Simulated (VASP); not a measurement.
# BAsI6 (R-3) in VASP: settings compared

Aim: see how the results for BAsI6 move with the level of theory and the settings. Levels: PBEsol, r2SCAN+rVV10. Tasks: single point.

All numbers are computed with VASP 6.6.1; they aren't measurements. Logs are shortened: lines on timing, memory, paths and dates and some standing lists are left out, and cuts for length are marked.

### 1 The cell of the first run

It takes space group R-3 (No. 148, trigonal). Conventional cell: a = 6.839 Å, b = 6.839 Å, c = 18.360 Å, α = 90.00°, β = 90.00°, γ = 120.00°. Within 3.4 Å of B (site symmetry -3) lie 6 I at 2.54 Å. As (site symmetry -3) has 6 I at 2.87 Å within 3.8 Å. Within 3.4 Å of I (site symmetry 1) lie 1 B at 2.54 Å and 1 As at 2.87 Å.

### 2 Single point, PBEsol

INCAR

```
SYSTEM = BAsI6
  PREC = Accurate
  ENCUT = 520
  EDIFF = 1E-6
  ISMEAR = -1
  SIGMA = 0.03
  LREAL = .FALSE.
  LASPH = .TRUE.
  NELM = 100
  ALGO = Normal
  ISIF = 2
  LWAVE = .FALSE.
  LCHARG = .FALSE.
  GGA = PS
  NBANDS = 35
```

KPOINTS

```
regular mesh
0
G
  4 4 4
  0 0 0
```

POSCAR

```
BAsI6
1.0
    3.4197448400      1.9743906039      6.1198528631
   -3.4197448400      1.9743906039      6.1198528631
    0.0000000000     -3.9487812079      6.1198528631
B As I
1 1 6
Direct
    0.5000000000      0.5000000000      0.5000000000
    0.0000000000      0.0000000000      0.0000000000
    0.5789535444      0.8846479590      0.2733117191
    0.8846479590      0.2733117191      0.5789535444
    0.7266882809      0.4210464556      0.1153520410
    0.1153520410      0.7266882809      0.4210464556
    0.4210464556      0.1153520410      0.7266882809
    0.2733117191      0.5789535444      0.8846479590
```

Potentials or basis: VASP PAW PBE potentials, release 64 (B, As, I).

Command:

```sh
$ cat potpaw_PBE.64/B/POTCAR potpaw_PBE.64/As/POTCAR potpaw_PBE.64/I/POTCAR > POTCAR
$ mpirun -np 1 vasp_std > vasp.out
```

OUTCAR:

```text
SYSTEM = BAsI6
   PREC = Accurate
   ENCUT = 520
   EDIFF = 1E-6
   ISMEAR = -1
   LREAL = .FALSE.
   LASPH = .TRUE.
   NELM = 100
   ISIF = 2
   GGA = PS

 ion  position               nearest neighbor table
   1  0.500  0.500  0.500-   3 2.54   7 2.54   6 2.54   4 2.54   5 2.54   8 2.54
   2  0.000  0.000  0.000-   3 2.87   7 2.87   5 2.87   8 2.87   4 2.87   6 2.87
   3  0.579  0.885  0.273-   1 2.54   2 2.87
   4  0.885  0.273  0.579-   1 2.54   2 2.87
   5  0.727  0.421  0.115-   1 2.54   2 2.87
   6  0.115  0.727  0.421-   1 2.54   2 2.87
   7  0.421  0.115  0.727-   1 2.54   2 2.87
   8  0.273  0.579  0.885-   1 2.54   2 2.87

  LATTYP: Found a trigonal (rhomboedric) cell.
 ALAT       =     7.2832322559
 COS(alpha) =     0.5590705744

  Lattice vectors:

 A1 = (   3.4197448400,   1.9743906039,   6.1198528631)
 A2 = (  -3.4197448400,   1.9743906039,   6.1198528631)
 A3 = (   0.0000000000,  -3.9487812079,   6.1198528631)

Analysis of symmetry for initial positions (statically):
=====================================================================
 Subroutine PRICEL returns:
 Original cell was already a primitive cell.

 Routine SETGRP: Setting up the symmetry group for a
 trigonal (rhombohedral) supercell.

 Subroutine GETGRP returns: Found  6 space group operations
 (whereof  6 operations were pure point group operations)
 out of a pool of 12 trial point group operations.

The static configuration has the point symmetry S_6 .

Analysis of symmetry for dynamics (positions and initial velocities):
=====================================================================
 Subroutine PRICEL returns:
 Original cell was already a primitive cell.

 Routine SETGRP: Setting up the symmetry group for a
 trigonal (rhombohedral) supercell.

 Subroutine GETGRP returns: Found  6 space group operations
 (whereof  6 operations were pure point group operations)
 out of a pool of 12 trial point group operations.

The dynamic configuration has the point symmetry S_6 .

 Subroutine INISYM returns: Found  6 space group operations
 (whereof  6 operations are pure point group operations),
 and found     1 'primitive' translations

----------------------------------------------------------------------------------------

                                     Primitive cell

  volume of cell :     247.9243

  direct lattice vectors                    reciprocal lattice vectors
     3.419744840  1.974390604  6.119852863     0.146209739  0.084414232  0.054467540
    -3.419744840  1.974390604  6.119852863    -0.146209739  0.084414232  0.054467540
     0.000000000 -3.948781208  6.119852863     0.000000000 -0.168828464  0.054467540

  length of vectors
     7.283232256  7.283232256  7.283232256     0.177397191  0.177397191  0.177397191

  position of ions in fractional coordinates (direct lattice)
     0.500000000  0.500000000  0.500000000
     0.000000000  0.000000000  0.000000000
     0.578953544  0.884647959  0.273311719
     0.884647959  0.273311719  0.578953544
     0.726688281  0.421046456  0.115352041
     0.115352041  0.726688281  0.421046456
     0.421046456  0.115352041  0.726688281
     0.273311719  0.578953544  0.884647959

  ion indices of the primitive-cell ions
   primitive index   ion index
                 1           1
                 2           2
                 3           3
                 4           4
                 5           5
                 6           6
                 7           7
                 8           8

----------------------------------------------------------------------------------------

 KPOINTS: regular mesh

Automatic generation of k-mesh.
 Grid dimensions read from file:
 generate k-points for:    4    4    4

 Generating k-lattice:

  Cartesian coordinates                     Fractional coordinates (reciprocal lattice)
     0.036552435  0.021103558  0.013616885     0.250000000  0.000000000  0.000000000
    -0.036552435  0.021103558  0.013616885     0.000000000  0.250000000  0.000000000
     0.000000000 -0.042207116  0.013616885     0.000000000  0.000000000  0.250000000

  Length of vectors
     0.044349298  0.044349298  0.044349298

  Shift w.r.t. Gamma in fractional coordinates (k-lattice)
     0.000000000  0.000000000  0.000000000

 Subroutine IBZKPT returns following result:
 ===========================================

 Found     14 irreducible k-points:

 Following reciprocal coordinates:
            Coordinates               Weight
  0.000000  0.000000  0.000000      1.000000
  0.250000  0.000000  0.000000      6.000000
  0.500000  0.000000  0.000000      3.000000
  0.250000  0.250000  0.000000      6.000000
  0.500000  0.250000  0.000000      6.000000
  0.500000  0.000000 -0.250000      6.000000
 -0.250000  0.250000  0.000000      6.000000
  0.500000  0.500000  0.000000      3.000000
  0.250000  0.250000  0.250000      2.000000
  0.500000  0.250000  0.250000      6.000000
 -0.250000  0.250000  0.250000      6.000000
  0.500000  0.500000  0.250000      6.000000
 -0.250000  0.500000  0.250000      6.000000
  0.500000  0.500000  0.500000      1.000000
   k-points           NKPTS =     14   k-points in BZ     NKDIM =     14   number of bands    NBANDS=     35
   number of dos      NEDOS =    301   number of ions     NIONS =      8
   total plane-waves  NPLWV = 157464
   dimension x,y,z NGX =    54 NGY =   54 NGZ =   54
   dimension x,y,z NGXF=   108 NGYF=  108 NGZF=  108
   ions per type =               1   1   6
   NGX,Y,Z   is equivalent  to a cutoff of  12.33, 12.33, 12.33 a.u.
   NGXF,Y,Z  is equivalent  to a cutoff of  24.65, 24.65, 24.65 a.u.
 SYSTEM =  BAsI6
   PREC   = accura    normal or accurate (medium, high low for compatibility)
   ISTART =      0    job   : 0-new  1-cont  2-samecut
   ICHARG =      2    charge: 1-file 2-atom 10-const
   ISPIN  =      1    spin polarized calculation?
   LNONCOLLINEAR =      F non collinear calculations
   LSORBIT =      F    spin-orbit coupling
   LASPH  =      T    aspherical Exc in radial PAW
   ENCUT  =  520.0 eV  38.22 Ry    6.18 a.u.  13.54 13.54 13.54*2*pi/ulx,y,z
   NELM   =    100;   NELMIN=  2; NELMDL= -5     # of ELM steps
   EDIFF  = 0.1E-05   stopping-criterion for ELM
   LREAL  =      F    real-space projection
   EDIFFG = 0.1E-04   stopping-criterion for IOM
   NSW    =      0    number of steps for IOM
   IBRION =     -1    ionic relax: 0-MD 1-quasi-New 2-CG
   NFREE  =      0    steps in history (QN), initial steepest desc. (CG)
   ISIF   =      2    stress and relaxation
   ISYM   =      2    0-nonsym 1-usesym 2-fastsym
   POTIM  = 0.5000    time-step for ionic-motion
   TEBEG  =    0.0;   TEEND  =   0.0 temperature during run
   PSTRESS=    0.0 pullay stress
   NELECT =      50.0000    total number of electrons
   NUPDOWN=      -1.0000    fix difference up-down
   EMIN   =  10.00;   EMAX   =-10.00  energy-range for DOS
   EFERMI =   0.00;   METHOD = LEGACY
   ISMEAR =    -1;   SIGMA  =   0.03  broadening in eV -4-tet -1-fermi 0-gaus
   EFERMI_NEDOS =   21; number of points for ismear=-14 and -15
   IALGO  =     38    algorithm
   IMIX   =      4    mixing-type and parameters
     AMIX     =   0.40;   BMIX     =  1.00
     AMIX_MAG =   1.60;   BMIX_MAG =  1.00
  volume/ion in A,a.u.               =      30.99       209.13
  Fermi-wavevector in a.u.,A,eV,Ry     =   0.960046  1.814223 12.540319  0.921687
  Thomas-Fermi vector in A             =   2.089295
   LORBIT       =      0    0 simple, 1 ext, 2 COOP (PROOUT), +10 PAW based schemes
   GGA     = PS    functional components
   LHFCALC =     F    Hartree Fock is set to
   AEXX    =    0.0000 exact exchange contribution
   IVDW    =     0    specifies the selected vdW correction
   LEPSILON=     F    determine dielectric tensor
   LRPA    =     F    only Hartree local field effects (RPA)
 non-spin polarized calculation
  energy-cutoff  :      520.00
  volume of cell :      247.92
 maximum number of plane-waves:      6728
   NGX = 27   NGY = 27   NGZ = 27

 number of electron      49.9999997 magnetization

 Free energy of the ion-electron system (eV)
  ---------------------------------------------------
  ext. energy  EPLUGINS =         0.00000000
  ---------------------------------------------------
  free energy    TOTEN  =       -20.54994211 eV

  energy without entropy =      -20.54974865  energy(sigma->0) =      -20.54984538

 E-fermi :   4.4104     XC(G=0):  -9.1452

 val. band max:        4.2884161415   @ k =   0.0000   0.0000   0.0000
 cond. band min:       4.5286271196   @ k =   0.5000   0.5000   0.5000
 fundamental gap:      0.2402109781
 Fermi energy:         4.4104343078

 k-point     1 :       0.0000    0.0000    0.0000
  band No.  band energies     occupation
      1      -9.7650      2.00000
      2      -8.0081      2.00000
      3      -7.9729      2.00000
      4      -7.9729      2.00000
      5      -7.6162      2.00000
      6      -7.6162      2.00000
[... 27 lines left out ...]
     34      10.4169      0.00000
     35      10.6033      0.00000

 k-point     2 :       0.2500    0.0000    0.0000
  band No.  band energies     occupation
      1      -9.5830      2.00000
      2      -8.3965      2.00000
      3      -7.9961      2.00000
      4      -7.9582      2.00000
      5      -7.6990      2.00000
      6      -7.6328      2.00000
[... 27 lines left out ...]
     34      10.4313      0.00000
     35      10.7242      0.00000

 k-point     3 :       0.5000    0.0000    0.0000
  band No.  band energies     occupation
      1      -9.1078      2.00000
      2      -9.0450      2.00000
      3      -8.0072      2.00000
      4      -7.8942      2.00000
      5      -7.7906      2.00000
      6      -7.6700      2.00000
[... 27 lines left out ...]
     34      10.1776      0.00000
     35      10.7908      0.00000
[... 343 lines left out ...]
 k-point    13 :      -0.2500    0.5000    0.2500
  band No.  band energies     occupation
      1      -8.9727      2.00000
      2      -8.8702      2.00000
      3      -8.2613      2.00000
      4      -8.2576      2.00000
      5      -7.7677      2.00000
      6      -7.6296      2.00000
[... 27 lines left out ...]
     34      10.0494      0.00000
     35      10.7597      0.00000

 k-point    14 :       0.5000    0.5000    0.5000
  band No.  band energies     occupation
      1      -9.1439      2.00000
      2      -9.1066      2.00000
      3      -7.9376      2.00000
      4      -7.9376      2.00000
      5      -7.6786      2.00000
      6      -7.6786      2.00000
[... 27 lines left out ...]
     34      10.5182      0.00000
     35      11.5042      0.00000

------------------------ aborting loop because EDIFF is reached ----------------------------------------

  FORCE on cell =-STRESS in cart. coord.  units (eV):
  Direction    XX          YY          ZZ          XY          YZ          ZX
  --------------------------------------------------------------------------------------
  -------------------------------------------------------------------------------------
  Total        0.0015166      0.0015166      0.0561503      0.0000003     -0.0000000      0.0000000
  in kB        0.0098008      0.0098008      0.3628639      0.0000022     -0.0000000      0.0000000
  external PRESSURE =       0.1274885 kB  Pullay stress =       0.0000000 kB

 VOLUME and BASIS-vectors are now :
 -----------------------------------------------------------------------------
  energy-cutoff  :      520.00
  volume of cell :      247.92
      direct lattice vectors                 reciprocal lattice vectors
     3.419744840  1.974390604  6.119852863     0.146209739  0.084414232  0.054467540
    -3.419744840  1.974390604  6.119852863    -0.146209739  0.084414232  0.054467540
     0.000000000 -3.948781208  6.119852863     0.000000000 -0.168828464  0.054467540

 POSITION                                       TOTAL-FORCE (eV/Angst)
 -----------------------------------------------------------------------------------
      0.00000     -0.00000      9.17978         0.000000      0.000000      0.000000
      0.00000      0.00000      0.00000         0.000000      0.000000      0.000000
     -1.04540      1.81047     10.62965        -0.003010      0.002167     -0.008912
      2.09061      0.00010     10.62965         0.003381      0.001523     -0.008912
      1.04522      1.81058      7.72991         0.000372      0.003690      0.008912
     -2.09061     -0.00010      7.72991        -0.003381     -0.001523      0.008912
      1.04540     -1.81047      7.72991         0.003010     -0.002167      0.008912
     -1.04522     -1.81058     10.62965        -0.000372     -0.003690     -0.008912
 -----------------------------------------------------------------------------------
    total drift:                               -0.000000     -0.000000      0.000000

  FREE ENERGIE OF THE ION-ELECTRON SYSTEM (eV)
  ---------------------------------------------------
  free  energy   TOTEN  =       -20.5499421135 eV

  energy  without entropy=      -20.5497486465  energy(sigma->0) =      -20.54984538
```

Wall time 85 s (1 thread of AMD EPYC 9R45 (Zen 5), shared host); peak memory 0.42 GiB.

What came out:

```yaml
Free_energy: -20.5499 eV
Pressure: 0.0 GPa
Largest_force: 0.010 eV/Å
Band_gap_on_the_k_mesh: 0.24 eV (least direct gap 0.68 eV)
```

Forces in eV/Å, atoms in the order of the input:
```
B    0.000  0.000  0.000
As   0.000  0.000  0.000
I   -0.003  0.002 -0.009
I    0.003  0.002 -0.009
I    0.000  0.004  0.009
I   -0.003 -0.002  0.009
I    0.003 -0.002  0.009
I    0.000 -0.004 -0.009
```

Caveat: semilocal functionals underestimate gaps, and a narrow one can read as zero; the PAW data sets were made with another functional, which shifts forces and pressure a little; spin-orbit coupling is left out, which moves the levels of the heavy elements. A k mesh can miss the band edges.

### 3 Single point, r2SCAN+rVV10

This run uses another cell than the first one, of 31.81 Å³/atom.

POSCAR

```
BAsI6
1.0
    3.4344324314      1.9828704888      6.2286553253
   -3.4344324314      1.9828704888      6.2286553253
    0.0000000000     -3.9657409776      6.2286553253
B As I
1 1 6
Direct
    0.5000000000      0.5000000000      0.5000000000
    0.0000000000      0.0000000000      0.0000000000
    0.5782023089      0.8880121222      0.2708223253
    0.8880121222      0.2708223253      0.5782023089
    0.7291776747      0.4217976911      0.1119878778
    0.1119878778      0.7291776747      0.4217976911
    0.4217976911      0.1119878778      0.7291776747
    0.2708223253      0.5782023089      0.8880121222
```

INCAR.step1

```
SYSTEM = BAsI6
PREC     = Accurate       ! precision mode
ENCUT    = 520            ! plane-wave cutoff, eV
ISMEAR   = -1             ! smearing method
SIGMA    = 0.03           ! smearing width, eV
LREAL    = .False.        ! projectors in reciprocal space
LASPH    = .True.         ! aspherical terms in the spheres
NELM     = 80             ! most SCF steps
NBANDS   = 35             ! bands
GGA      = PE             ! functional
ALGO     = Normal         ! electronic algorithm
EDIFF    = 1E-4           ! SCF threshold, eV
LWAVE    = .True.         ! write WAVECAR
LCHARG   = .False.        ! write CHGCAR
```

INCAR.step2

```
SYSTEM = BAsI6
PREC     = Accurate       ! precision mode
ENCUT    = 520            ! plane-wave cutoff, eV
EDIFF    = 1E-6           ! SCF threshold, eV
ISMEAR   = -1             ! smearing method
SIGMA    = 0.03           ! smearing width, eV
LREAL    = .False.        ! projectors in reciprocal space
LASPH    = .True.         ! aspherical terms in the spheres
NELM     = 80             ! most SCF steps
ALGO     = Normal         ! electronic algorithm
ISIF     = 2              ! what is computed and relaxed
LWAVE    = .False.        ! write WAVECAR
LCHARG   = .True.         ! write CHGCAR
METAGGA  = R2SCAN         ! meta-GGA
LMIXTAU  = .True.       
LUSE_VDW = .True.       
IVDW_NL  = 2            
BPARAM   = 11.95        
CPARAM   = 0.0093       
LELF     = .True.         ! ELF
LVHAR    = .True.       
NBANDS   = 35             ! bands
ISTART   = 1
```

KPOINTS

```
regular mesh
0
Gamma
  4 4 4
  0 0 0
```

Potentials or basis: VASP PAW PBE potentials, release 64 (B, As, I).

Command:

```sh
$ cat potpaw_PBE.64/B/POTCAR potpaw_PBE.64/As/POTCAR potpaw_PBE.64/I/POTCAR > POTCAR
$ cp INCAR.step1 INCAR
$ mpirun -np 1 vasp_std > vasp.out
$ cp INCAR.step2 INCAR
$ mpirun -np 1 vasp_std > vasp.out
```

Wall time 7.7 min (1 thread of AMD EPYC 9R45 (Zen 5), shared host); peak memory 1.1 GiB.

Results (log left out):

```
Free energy            : -165.5858 eV
Pressure               : 0.1 GPa
Band gap on the k mesh : 0.31 eV (least direct gap 0.69 eV)
```

Levels at points of the mesh, in eV from the valence-band top:
```tsv
k point	band 22	band 23	band 24	band 25	band 26	band 27	band 28	band 29
(0.00, 0.00, 0.00)	-0.45	-0.23	-0.23	0.00	1.52	1.52	1.54	1.88
(0.50, 0.00, 0.00)	-0.79	-0.60	-0.30	-0.28	0.54	2.23	2.73	3.20
(0.50, 0.50, 0.00)	-0.77	-0.70	-0.41	-0.13	1.01	1.38	1.89	1.92
(0.50, 0.50, 0.50)	-0.46	-0.46	-0.37	-0.37	0.31	2.59	2.59	3.36
```

Caveat: semilocal functionals underestimate gaps, and a narrow one can read as zero; the PAW data sets were made with another functional, which shifts forces and pressure a little; spin-orbit coupling is left out, which moves the levels of the heavy elements. A k mesh can miss the band edges.
